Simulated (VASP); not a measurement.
Here is a VASP 6.6.1 calculation.

Contents of INCAR:

```
SYSTEM = KBa2B2O6
ALGO = Normal
EDIFF = 1E-6
ENCUT = 520
GGA = PE
ISIF = 2
ISMEAR = -1
LASPH = .True.
LCHARG = .True.
LELF = .True.
LREAL = .False.
LVHAR = .True.
LWAVE = .False.
NBANDS = 46
NELM = 100
PREC = Accurate
SIGMA = 0.05
```

Contents of KPOINTS:

```
k-points
0
Gamma
  3 3 3
  0 0 0
```

POSCAR

```
KBa2B2O6
1.0
    0.1054280000      5.6193790000     -0.0487150000
    5.0341700000     -2.7161790000      0.0293350000
   -1.6033500000      2.8312070000     -5.9345130000
O Ba B K
6 2 2 1
Direct
    0.3074911263      0.4134825077      0.7885086913
    0.6788441106      0.6552243599      0.2082826536
    0.2912552956      0.7240065544      0.6925097696
    0.2798635540      0.2548318197      0.3408208792
    0.7118082044      0.2637288629      0.2187928057
    0.7467280834      0.7357131221      0.6905921827
    0.2027564638      0.7148318208      0.3122201115
    0.7825914224      0.2480733794      0.6832972295
    0.4594139829      0.6271116088      0.7175872674
    0.5348427525      0.3941317611      0.2467132502
    0.0786964868      0.0407566269      0.9929513839
```

Potentials or basis: VASP PAW PBE potentials, release 64 (O, Ba_sv, B, K_sv).

Command:

```bash
$ cat potpaw_PBE.64/O/POTCAR potpaw_PBE.64/Ba_sv/POTCAR potpaw_PBE.64/B/POTCAR potpaw_PBE.64/K_sv/POTCAR > POTCAR
$ mpirun -np 1 vasp_std > vasp.out
```

**Question.** What does it give for the band gap on the k mesh?

**Answer.** Zero (an odd number of electrons rules out a gap without spin polarisation).

**Question.** Estimate the largest force.

**Answer.** 5.607 eV/Å.

**Question.** Predict the pressure.

**Answer.** 5.3 GPa.

Forces on the atoms (eV/Å):
```
O   -5.131  0.738 -2.137
O   -1.239 -0.708  0.403
O    1.782  0.194  0.778
O   -1.451 -3.882 -0.439
O    0.237  0.645  0.647
O    0.622 -0.569  0.299
Ba   0.648 -0.689  0.012
Ba   0.302  0.457 -0.122
B    2.970  0.257  1.088
B    1.805  4.484 -0.278
K   -0.546 -0.926 -0.252
```

Caveat: the k points lie up to 0.44 Å⁻¹ apart, too coarse for converged energies and pressures of a metal; spin-orbit coupling is left out, which moves the levels of the heavy elements; an odd number of electrons without spin polarisation forces a metal; a magnetic or distorted state may lie lower.

Time and hardware: the PBE single point behind this (11 atoms in its input) took 4 min of wall time on one MPI rank of Intel Xeon 6975P-C (Granite Rapids). The host was shared with other jobs.
